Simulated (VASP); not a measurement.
A run of VASP 6.6.1 is set up as follows.

The input INCAR:

```
SYSTEM = Li36Nb36CuO108
ALGO = Normal
EDIFF = 1E-7
ENCUT = 520
GGA = PE
ISIF = 2
ISMEAR = -1
ISPIN = 2
LASPH = .True.
LCHARG = .False.
LMAXMIX = 4
LORBIT = 11
LREAL = Auto
LWAVE = .False.
MAGMOM = 0 0 0 0 0 0 0 0 0 0 0 0 0 0 0 0 0 0 0 0 0 0 0 0 0 0 0 0 0 0 0 0 0 0 0 0 0 0 0 0 0 0.04 0 0.03 0.08 0 0.09 0 0 0 0 0 0 0 0 0 0 0 0 0 0.04 0 0.03 0 0 0 0 0 0 0.08 0 0.1 0 0 0 0 0 0 0 0 0 0 0 0 0 0 0 -0.01 0 0 0 0 0 0 0 0 0 0 0 0 0 0 0 0 0 0 0 0 0 0 0 0 0 0 0 0 0 0 0 0 0 0 0 0 0 0 0 0 0 0 0 0 0 0 0 0 0 0 0 0 0 0 0 0 0 0 0 0 0 0 0 0 0 0 0 0 0 0 0 0 0 0 0 0 0 0 0 0 0 -0.01 0 0 -0.01 0 -0.01 -0.01 0 0 -0.01 0 0
NBANDS = 718
NCORE = 2
NELM = 150
NUPDOWN = 1.0
PREC = Accurate
SIGMA = 0.01
```

Contents of KPOINTS:

```
k-points
0
Gamma
  1 1 1
  0 0 0
```

POSCAR

```
Li36Nb36CuO108
1.0
   -7.7848504100     13.4837564300      0.0000000000
  -15.5697008100      0.0000000000      0.0000000000
   -5.1899002700      2.9963903200      9.3444465000
Li Nb O Cu
36 36 108 1
Direct
    0.0946491851      0.0941551192      0.0763173078
    0.2620913286      0.2614897416      0.3308021508
    0.0940942895      0.0946925600      0.5772377208
    0.2625022123      0.2612338320      0.8287502101
    0.0913787798      0.4285769806      0.0780989008
    0.2608014566      0.5944375828      0.3265604870
[... 173 lines left out ...]
    0.8707905238      0.9540084458      0.6543258608
    0.5482898654      0.2176201390     -0.0056097491
```

Potentials or basis: VASP PAW PBE potentials, release 64 (Li_sv, Nb_sv, O, Cu).

The run is started by

```bash
$ cat potpaw_PBE.64/Li_sv/POTCAR potpaw_PBE.64/Nb_sv/POTCAR potpaw_PBE.64/O/POTCAR potpaw_PBE.64/Cu/POTCAR > POTCAR
$ mpirun -np 8 vasp_gam > vasp.out
```

Q: What does it give for the largest force?

A: 0.042 eV/Å.

Caveat: the k points lie up to 0.67 Å⁻¹ apart; the total moment is fixed, so each spin has its own Fermi level and the state may be an excited one.

The PBE single point behind this (181 atoms in its input) needed 35 min of wall time on 8 MPI ranks of Intel Xeon Platinum 8488C (Sapphire Rapids). The host was shared, so the time is rough.
